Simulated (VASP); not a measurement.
Crystal: Nd3Si2I.

```
CELL_PARAMETERS angstrom
5.09263 0.00000 0.00000
-2.54632 4.41035 0.00000
0.00000 0.00000 6.37726
ATOMIC_POSITIONS crystal
Nd 0.33333 0.66667 0.72378
Nd 0.66667 0.33333 0.27622
Nd 0.00000 0.00000 0.00000
Si 0.33333 0.66667 0.21914
Si 0.66667 0.33333 0.78086
I 0.00000 0.00000 0.50000
```

The cell was built from a structure type or drawn by symmetry, and may not be a known phase.

| Property | Result |
| --- | --- |
| Program | VASP 6.6.1 |
| Task | relaxation of cell and atoms |
| Functional | PBE |
| Potentials or basis | VASP PAW PBE potentials, release 64 (Nd_3, Si, I), 4f in core |
| Cutoff | 500 eV |
| k mesh | 3 × 3 × 2 |
| Occupations | gaussian, width 0.15 eV |
| Spin | no spin polarisation |

At the start: pressure 9.1 GPa; volume 23.87 Å³/atom.

Task: How do energy, volume and symmetry change on relaxing?

Result: Over 11 steps the energy falls by 135.6 meV/atom and the volume is 26.92 Å³/atom (+12.8 %); space group P-3m1 (No. 164, to 0.1 Å) before and after.

Step by step:
```
step  energy change (eV)  largest force (eV/Å)  pressure (GPa)  volume (Å³)
   1              0.0000                0.9131            9.13       143.24
   2             -0.5205                0.3991           -3.57       173.21
   3             -0.6117                0.5129           -0.76       163.73
   4             -0.7105                0.3258           -0.52       162.46
   5             -0.7387                0.3299            1.51       158.14
   6             -0.7982                0.1260            0.09       160.59
   7             -0.8043                0.1750            0.46       159.83
   8             -0.8047                0.1643            0.38       159.98
   9             -0.8092                0.1262           -0.24       161.69
  10             -0.8093                0.1227           -0.29       161.85
  11             -0.8137                0.0755           -0.20       161.53
```

Final structure:
```
Nd Si I
1.0
     5.50779    0.00000    0.00000
    -2.75390    4.76989    0.00000
     0.00000    0.00000    6.14845
Nd Si I
3 2 1
Cartesian
  0.0000 3.1799 4.3811
  2.7539 1.5900 1.7674
  0.0000 0.0000 0.0000
  0.0000 3.1799 1.2361
  2.7539 1.5900 4.9123
  0.0000 0.0000 3.0742
```

Caveat: the k points lie up to 0.51 Å⁻¹ apart in the final cell; the run has no spin polarisation; the relaxation stopped at a loose force limit of 0.08 eV/Å, so its end isn't a converged minimum.

Time and hardware: the PBE cell relaxation behind this (6 atoms in its input) took 2.3 min on one MPI rank of Intel Xeon 6975P-C (Granite Rapids). The command was `mpirun -np 1 vasp_std > vasp.out`. The host was shared with other jobs.
